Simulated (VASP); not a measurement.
# ZrS2 in VASP: notebook

ZrS2 is run at these levels: PBEsol+D3(BJ); tasks: single point.

Everything below comes from runs of VASP 6.6.1. Logs are shortened: lines on timing, memory, paths and dates and some standing lists are left out, and cuts for length are marked.

### 1 The cell of the first run

The cell holds a sheet with vacuum, 3 atoms: a = 3.670 Å, b = 3.670 Å, c = 16.900 Å, α = 90.00°, β = 90.00°, γ = 120.00°.

### 2 Single point, PBEsol+D3(BJ)

Contents of INCAR:

```
PREC = Accurate
ENCUT = 400
EDIFF = 1E-6
ISMEAR = 0
SIGMA = 0.03
LREAL = F
LASPH = T
NELM = 120
ALGO = Normal
ISIF = 2
LWAVE = F
LCHARG = F
LDIPOL = T
IDIPOL = 3
DIPOL = 0.5 0.5 0.500
GGA = PS
IVDW = 12
NBANDS = 19
GGA_COMPAT = F
NELMDL = -8
```

Contents of KPOINTS:

```
regular mesh
0
Gamma
  12 12 1
```

Contents of POSCAR:

```
ZrS2
1.0
    3.6700000000      0.0000000000      0.0000000000
   -1.8350000000      3.1783132319      0.0000000000
    0.0000000000      0.0000000000     16.9000000000
S Zr
2 1
Direct
    0.3333330000      0.6666670000      0.4142011834
    0.6666670000      0.3333330000      0.5857988166
    0.0000000000      0.0000000000      0.5000000000
```

Potentials or basis: VASP PAW PBE potentials, release 64 (S, Zr_sv).

Run with:

```bash
cat potpaw_PBE.64/S/POTCAR potpaw_PBE.64/Zr_sv/POTCAR > POTCAR
mpirun -np 1 vasp_std > vasp.out
```

OUTCAR:

```text
PREC = Accurate
   ENCUT = 400
   EDIFF = 1E-6
   ISMEAR = 0
   LREAL = F
   LASPH = T
   NELM = 120
   ISIF = 2
   GGA = PS
   IVDW = 12
   NELMDL = -8
 IVDW          = 12

 ion  position               nearest neighbor table
   1  0.333  0.667  0.414-   3 2.57   3 2.57   3 2.57
   2  0.667  0.333  0.586-   3 2.57   3 2.57   3 2.57
   3  0.000  0.000  0.500-   1 2.57   2 2.57   2 2.57   1 2.57   2 2.57   1 2.57

  LATTYP: Found a hexagonal cell.
 ALAT       =     3.6700000000
 C/A-ratio  =     4.6049046322

  Lattice vectors:

 A1 = (   3.6700000000,   0.0000000000,   0.0000000000)
 A2 = (  -1.8350000000,   3.1783132319,   0.0000000000)
 A3 = (   0.0000000000,   0.0000000000,  16.9000000000)

Analysis of symmetry for initial positions (statically):
=====================================================================
 Subroutine PRICEL returns:
 Original cell was already a primitive cell.

 Routine SETGRP: Setting up the symmetry group for a
 hexagonal supercell.

 Subroutine GETGRP returns: Found 12 space group operations
 (whereof 12 operations were pure point group operations)
 out of a pool of 24 trial point group operations.

The static configuration has the point symmetry D_3d.

Analysis of symmetry for dynamics (positions and initial velocities):
=====================================================================
 Subroutine PRICEL returns:
 Original cell was already a primitive cell.

 Routine SETGRP: Setting up the symmetry group for a
 hexagonal supercell.

 Subroutine GETGRP returns: Found 12 space group operations
 (whereof 12 operations were pure point group operations)
 out of a pool of 24 trial point group operations.

The dynamic configuration has the point symmetry D_3d.

 Subroutine INISYM returns: Found 12 space group operations
 (whereof 12 operations are pure point group operations),
 and found     1 'primitive' translations

----------------------------------------------------------------------------------------

                                     Primitive cell

  volume of cell :     197.1285

  direct lattice vectors                    reciprocal lattice vectors
     3.670000000  0.000000000  0.000000000     0.272479564  0.157316150  0.000000000
    -1.835000000  3.178313232  0.000000000     0.000000000  0.314632299  0.000000000
     0.000000000  0.000000000 16.900000000     0.000000000  0.000000000  0.059171598

  length of vectors
     3.670000000  3.670000000 16.900000000     0.314632299  0.314632299  0.059171598

  position of ions in fractional coordinates (direct lattice)
     0.333333000  0.666667000  0.414201183
     0.666667000  0.333333000  0.585798817
     0.000000000  0.000000000  0.500000000

  ion indices of the primitive-cell ions
   primitive index   ion index
                 1           1
                 2           2
                 3           3

----------------------------------------------------------------------------------------

 KPOINTS: regular mesh

Automatic generation of k-mesh.
 Grid dimensions read from file:
 generate k-points for:   12   12    1

 Generating k-lattice:

  Cartesian coordinates                     Fractional coordinates (reciprocal lattice)
     0.022706630  0.013109679  0.000000000     0.083333333  0.000000000  0.000000000
     0.000000000  0.026219358  0.000000000     0.000000000  0.083333333  0.000000000
     0.000000000  0.000000000  0.059171598     0.000000000  0.000000000  1.000000000

  Length of vectors
     0.026219358  0.026219358  0.059171598

  Shift w.r.t. Gamma in fractional coordinates (k-lattice)
     0.000000000  0.000000000  0.000000000

 Subroutine IBZKPT returns following result:
 ===========================================

 Found     19 irreducible k-points:

 Following reciprocal coordinates:
            Coordinates               Weight
  0.000000  0.000000  0.000000      1.000000
  0.083333  0.000000  0.000000      6.000000
  0.166667  0.000000  0.000000      6.000000
  0.250000  0.000000  0.000000      6.000000
  0.333333  0.000000  0.000000      6.000000
  0.416667  0.000000  0.000000      6.000000
[... 11 lines left out ...]
  0.333333  0.250000  0.000000     12.000000
  0.333333  0.333333  0.000000      2.000000
   k-points           NKPTS =     19   k-points in BZ     NKDIM =     19   number of bands    NBANDS=     19
   number of dos      NEDOS =    301   number of ions     NIONS =      3
   total plane-waves  NPLWV =  64512
   dimension x,y,z NGX =    24 NGY =   24 NGZ =  112
   dimension x,y,z NGXF=    48 NGYF=   48 NGZF=  224
   ions per type =               2   1
   NGX,Y,Z   is equivalent  to a cutoff of  10.87, 10.87, 11.02 a.u.
   NGXF,Y,Z  is equivalent  to a cutoff of  21.74, 21.74, 22.03 a.u.
 SYSTEM =  unknown system
   PREC   = accura    normal or accurate (medium, high low for compatibility)
   ISTART =      0    job   : 0-new  1-cont  2-samecut
   ICHARG =      2    charge: 1-file 2-atom 10-const
   ISPIN  =      1    spin polarized calculation?
   LNONCOLLINEAR =      F non collinear calculations
   LSORBIT =      F    spin-orbit coupling
   LASPH  =      T    aspherical Exc in radial PAW
   ENCUT  =  400.0 eV  29.40 Ry    5.42 a.u.   5.98  5.98 27.56*2*pi/ulx,y,z
   NELM   =    120;   NELMIN=  2; NELMDL= -8     # of ELM steps
   EDIFF  = 0.1E-05   stopping-criterion for ELM
   LREAL  =      F    real-space projection
   EDIFFG = 0.1E-04   stopping-criterion for IOM
   NSW    =      0    number of steps for IOM
   IBRION =     -1    ionic relax: 0-MD 1-quasi-New 2-CG
   NFREE  =      0    steps in history (QN), initial steepest desc. (CG)
   ISIF   =      2    stress and relaxation
   ISYM   =      2    0-nonsym 1-usesym 2-fastsym
   POTIM  = 0.5000    time-step for ionic-motion
   TEBEG  =    0.0;   TEEND  =   0.0 temperature during run
   PSTRESS=    0.0 pullay stress
   NELECT =      24.0000    total number of electrons
   NUPDOWN=      -1.0000    fix difference up-down
   EMIN   =  10.00;   EMAX   =-10.00  energy-range for DOS
   EFERMI =   0.00;   METHOD = LEGACY
   ISMEAR =     0;   SIGMA  =   0.03  broadening in eV -4-tet -1-fermi 0-gaus
   EFERMI_NEDOS =   21; number of points for ismear=-14 and -15
   IALGO  =     38    algorithm
   IMIX   =      4    mixing-type and parameters
     AMIX     =   0.40;   BMIX     =  1.00
     AMIX_MAG =   1.60;   BMIX_MAG =  1.00
  volume/ion in A,a.u.               =      65.71       443.43
  Fermi-wavevector in a.u.,A,eV,Ry     =   0.811388  1.533302  8.957409  0.658351
  Thomas-Fermi vector in A             =   1.920739
   LORBIT       =      0    0 simple, 1 ext, 2 COOP (PROOUT), +10 PAW based schemes
   GGA     = PS    functional components
   LHFCALC =     F    Hartree Fock is set to
   AEXX    =    0.0000 exact exchange contribution
   IVDW    =    12    specifies the selected vdW correction
   LEPSILON=     F    determine dielectric tensor
   LRPA    =     F    only Hartree local field effects (RPA)
 non-spin polarized calculation
 Gauss-broadening in eV      SIGMA  =   0.03
  energy-cutoff  :      400.00
  volume of cell :      197.13
 maximum number of plane-waves:      3630
 NGX is ok and might be reduce to    24

 number of electron      24.0000005 magnetization

 dipolmoment           0.000000      0.000000     -0.000000 electrons x Angstroem

 Free energy of the ion-electron system (eV)
  ---------------------------------------------------
  ext. energy  EPLUGINS =         0.00000000
  ---------------------------------------------------
  free energy    TOTEN  =       -22.50874915 eV

  energy without entropy =      -22.50874915  energy(sigma->0) =      -22.50874915

 E-fermi :  -2.5406     XC(G=0):  -3.8860

 val. band max:       -2.6686920870   @ k =   0.0000   0.0000   0.0000
 cond. band min:      -1.5720918365   @ k =   0.5000   0.0000   0.0000
 fundamental gap:      1.0966002505
 Fermi energy:        -2.5405853112

 k-point     1 :       0.0000    0.0000    0.0000
  band No.  band energies     occupation
      1     -51.4263      2.00000
      2     -29.5253      2.00000
      3     -29.3689      2.00000
      4     -29.3688      2.00000
      5     -15.0572      2.00000
      6     -13.8917      2.00000
[... 11 lines left out ...]
     18       2.8555      0.00000
     19       3.3721      0.00000

 k-point     2 :       0.0833    0.0000    0.0000
  band No.  band energies     occupation
      1     -51.4250      2.00000
      2     -29.5215      2.00000
      3     -29.3871      2.00000
      4     -29.3728      2.00000
      5     -14.9857      2.00000
      6     -13.9023      2.00000
[... 11 lines left out ...]
     18       3.0675      0.00000
     19       3.6486      0.00000

 k-point     3 :       0.1667    0.0000    0.0000
  band No.  band energies     occupation
      1     -51.4215      2.00000
      2     -29.5110      2.00000
      3     -29.4364      2.00000
      4     -29.3834      2.00000
      5     -14.7868      2.00000
      6     -13.9299      2.00000
[... 11 lines left out ...]
     18       3.5615      0.00000
     19       4.0559      0.00000

 k-point     4 :       0.2500    0.0000    0.0000
  band No.  band energies     occupation
      1     -51.4167      2.00000
      2     -29.5061      2.00000
      3     -29.4931      2.00000
      4     -29.3979      2.00000
      5     -14.5124      2.00000
      6     -13.9553      2.00000
[... 11 lines left out ...]
     18       4.1150      0.00000
     19       4.5112      0.00000

 k-point     5 :       0.3333    0.0000    0.0000
  band No.  band energies     occupation
      1     -51.4119      2.00000
      2     -29.5691      2.00000
      3     -29.4808      2.00000
      4     -29.4123      2.00000
      5     -14.2803      2.00000
      6     -13.9153      2.00000
[... 11 lines left out ...]
     18       4.1825      0.00000
     19       4.9801      0.00000

 k-point     6 :       0.4167    0.0000    0.0000
  band No.  band energies     occupation
      1     -51.4084      2.00000
      2     -29.6163      2.00000
      3     -29.4701      2.00000
      4     -29.4228      2.00000
      5     -14.2119      2.00000
      6     -13.7641      2.00000
[... 11 lines left out ...]
     18       3.8082      0.00000
     19       4.6225      0.00000

 k-point     7 :       0.5000    0.0000    0.0000
  band No.  band energies     occupation
      1     -51.4071      2.00000
      2     -29.6334      2.00000
      3     -29.4662      2.00000
      4     -29.4266      2.00000
      5     -14.2077      2.00000
      6     -13.6824      2.00000
[... 11 lines left out ...]
     18       3.7474      0.00000
     19       4.4810      0.00000

 k-point     8 :       0.0833    0.0833    0.0000
  band No.  band energies     occupation
      1     -51.4226      2.00000
      2     -29.5143      2.00000
      3     -29.4200      2.00000
      4     -29.3810      2.00000
      5     -14.8501      2.00000
      6     -13.9217      2.00000
[... 146 lines left out ...]
 k-point    15 :       0.3333    0.1667    0.0000
  band No.  band energies     occupation
      1     -51.4071      2.00000
      2     -29.5988      2.00000
      3     -29.4686      2.00000
      4     -29.4603      2.00000
      5     -14.0846      2.00000
      6     -13.8198      2.00000
[... 11 lines left out ...]
     18       4.7986      0.00000
     19       5.2769      0.00000

 k-point    16 :       0.4167    0.1667    0.0000
  band No.  band energies     occupation
      1     -51.4060      2.00000
      2     -29.6102      2.00000
      3     -29.4693      2.00000
      4     -29.4632      2.00000
      5     -14.0869      2.00000
      6     -13.7439      2.00000
[... 11 lines left out ...]
     18       4.6705      0.00000
     19       5.1989      0.00000

 k-point    17 :       0.2500    0.2500    0.0000
  band No.  band energies     occupation
      1     -51.4071      2.00000
      2     -29.5821      2.00000
      3     -29.4813      2.00000
      4     -29.4648      2.00000
      5     -13.9778      2.00000
      6     -13.9313      2.00000
[... 11 lines left out ...]
     18       5.4174      0.00000
     19       5.5086      0.00000

 k-point    18 :       0.3333    0.2500    0.0000
  band No.  band energies     occupation
      1     -51.4054      2.00000
      2     -29.5840      2.00000
      3     -29.5067      2.00000
      4     -29.4614      2.00000
      5     -13.9733      2.00000
      6     -13.8237      2.00000
[... 11 lines left out ...]
     18       5.4924      0.00000
     19       5.7935      0.00000

 k-point    19 :       0.3333    0.3333    0.0000
  band No.  band energies     occupation
      1     -51.4047      2.00000
      2     -29.5508      2.00000
      3     -29.5507      2.00000
      4     -29.4597      2.00000
      5     -13.8789      2.00000
      6     -13.8789      2.00000
[... 11 lines left out ...]
     18       5.9490      0.00000
     19       6.3867      0.00000

------------------------ aborting loop because EDIFF is reached ----------------------------------------

 vacuum level on the upper side and lower side of the slab       (xc-potential included)        -0.098        -0.098

 Edisp (eV)   -0.58279

 E8    (eV) :    -0.3933

  FORCE on cell =-STRESS in cart. coord.  units (eV):
  Direction    XX          YY          ZZ          XY          YZ          ZX
  --------------------------------------------------------------------------------------
  -------------------------------------------------------------------------------------
  Total      -1.64271    -1.64271    -0.72796    -0.00000     0.00000    -0.00000
  in kB     -13.35125   -13.35125    -5.91657    -0.00000     0.00000    -0.00000
  external pressure =      -10.87 kB  Pullay stress =        0.00 kB

 VOLUME and BASIS-vectors are now :
 -----------------------------------------------------------------------------
  energy-cutoff  :      400.00
  volume of cell :      197.13
      direct lattice vectors                 reciprocal lattice vectors
     3.670000000  0.000000000  0.000000000     0.272479564  0.157316150  0.000000000
    -1.835000000  3.178313232  0.000000000     0.000000000  0.314632299  0.000000000
     0.000000000  0.000000000 16.900000000     0.000000000  0.000000000  0.059171598

 POSITION                                       TOTAL-FORCE (eV/Angst)
 -----------------------------------------------------------------------------------
     -0.00000      2.11888      7.00000         0.000000     -0.000000      0.232949
      1.83500      1.05944      9.90000        -0.000000      0.000000     -0.232949
      0.00000      0.00000      8.45000         0.000000      0.000000      0.000000
 -----------------------------------------------------------------------------------
    total drift:                               -0.000000      0.000000      0.000000

  FREE ENERGIE OF THE ION-ELECTRON SYSTEM (eV)
  ---------------------------------------------------
  free  energy   TOTEN  =       -23.0915352745 eV

  energy  without entropy=      -23.0915352745  energy(sigma->0) =      -23.09153527

 vacuum level on the upper side and lower side of the slab         3.690         3.690
```

Run time: 60 s. Hardware: 1 thread of Intel Xeon Platinum 8375C at 2.90GHz (Ice Lake), shared host; peak memory 0.26 GiB.

What came out:

| Property | Result |
| --- | --- |
| Free energy | -23.0915 eV |
| Largest force | 0.233 eV/Å |
| Band gap on the k mesh | 1.10 eV (least direct gap 1.63 eV) |
| Dispersion energy per atom | -0.194 eV |

Forces on the atoms (eV/Å):
```
S    0.000  0.000  0.233
S    0.000  0.000 -0.233
Zr   0.000  0.000  0.000
```

Caveat: the PAW data sets were made with another functional, which shifts forces and pressure a little.

### 3 Single point, PBEsol+D3(BJ)

This run uses another cell than the first one.

Contents of INCAR:

```
PREC = Accurate
ENCUT = 400
EDIFF = 1E-6
ISMEAR = 0
SIGMA = 0.03
LREAL = False
LASPH = True
NELM = 120
ALGO = Normal
ISIF = 2
LWAVE = False
LCHARG = False
LDIPOL = True
IDIPOL = 3
DIPOL = 0.5 0.5 0.285
GGA = PS
IVDW = 12
NBANDS = 19
GGA_COMPAT = False
NELMDL = -8
```

KPOINTS is that of step 2.

Contents of POSCAR:

```
ZrS2
1.0
    3.6033376922      0.0000000000      0.0000000000
   -1.8016688461      3.1205819799      0.0000000000
    0.0000000000      0.0000000000     29.6000000022
S Zr
2 1
Direct
    0.3333333333      0.6666666667      0.2361770657
    0.6666666667      0.3333333333      0.3347688802
    0.0000000000      0.0000000000      0.2854729730
```

Potentials or basis: VASP PAW PBE potentials, release 64 (S, Zr_sv).

Run with:

```bash
cat potpaw_PBE.64/S/POTCAR potpaw_PBE.64/Zr_sv/POTCAR > POTCAR
mpirun -np 1 vasp_std > vasp.out
```

Run time: 1.8 min. Hardware: 1 thread of Intel Xeon Platinum 8375C at 2.90GHz (Ice Lake), shared host; peak memory 0.36 GiB.

It converged, with:

```yaml
Free_energy: -23.1160 eV
Largest_force: 0.018 eV/Å
Band_gap_on_the_k_mesh: 0.94 eV (least direct gap 1.62 eV)
Dispersion_energy_per_atom: -0.201 eV
```

Forces on the atoms (eV/Å):
```
S    0.000  0.000 -0.018
S    0.000  0.000  0.018
Zr   0.000  0.000  0.000
```

Levels at points of the mesh, in eV from the valence-band top:
```tsv
k point	band 8	band 9	band 10	band 11	band 12	band 13	band 14	band 15	band 16	band 17
(0.00, 0.00, 0.00)	-2.70	-2.70	-1.01	0.00	0.00	1.62	1.62	2.48	5.29	5.29
(0.50, 0.00, 0.00)	-2.92	-2.52	-2.47	-1.29	-0.95	0.94	3.51	3.88	5.73	6.19
```

Caveat: the PAW data sets were made with another functional, which shifts forces and pressure a little.
